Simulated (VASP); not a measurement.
Set up this calculation in VASP 6.6.1, as the native input.

```yaml
Task: single point
Functional: PBE
Dispersion: D3(BJ)
Potentials_or_basis: VASP PAW PBE potentials, release 64 (Sn_d, O)
Cutoff: 520 eV
k_mesh: 12 × 12 × 12
Occupations: gaussian, width 0.05 eV
Spin: no spin polarisation
Dipole_correction: no
Further_INCAR_settings: ALGO = Normal; EDIFF = 1e-06; NBANDS = 20
```

The structure of SnO2 lies in POSCAR:

```
SnO2
1.0
    1.4877256292      0.8589387925      4.4165451773
   -1.4877256292      0.8589387925      4.4165451773
    0.0000000000     -1.7178775850      4.4165451773
Sn O
1 2
Direct
    0.5000000000      0.5000000000      0.5000000000
    0.2371700000      0.2371700000      0.2371700000
    0.7628300000      0.7628300000      0.7628300000
```

This cell differs from its parent crystal: strain -0.080 along x and y, -0.080 along z.

One way to write it, as run:

INCAR

```
ALGO = Normal
EDIFF = 1E-6
ENCUT = 520
GGA = PE
ISIF = 2
ISMEAR = 0
IVDW = 12
LASPH = T
LCHARG = T
LELF = T
LREAL = F
LVHAR = T
LWAVE = F
NBANDS = 20
NELM = 80
PREC = Accurate
SIGMA = 0.05
```

KPOINTS

```
k-points
0
Gamma
  12 12 12
```

Potentials or basis: VASP PAW PBE potentials, release 64 (Sn_d, O).

Launch:

```console
$ cat potpaw_PBE.64/Sn_d/POTCAR potpaw_PBE.64/O/POTCAR > POTCAR
$ mpirun -np 1 vasp_std > vasp.out
```

Results of the run:

* Pressure: 60.2 GPa
* Largest force: 3.911 eV/Å
* Band gap on the k mesh: 3.89 eV (least direct gap 4.38 eV)
* Dispersion energy per atom: -0.231 eV

Caveat: the cell differs from its parent crystal (strain -0.080 along x and y, -0.080 along z); the stress differs along the axes, from 34 to 73 GPa; spin-orbit coupling is left out, which moves the levels of the heavy elements; forces of over 1 eV/Å act on the atoms, so gaps and moduli don't describe the material at rest.

It took 3.1 min on 1 thread of Intel(R) Xeon(R) Platinum 8259CL CPU @ 2.50GHz (Skylake/Cascade Lake), with other jobs on the host, peak memory 0.29 GiB.
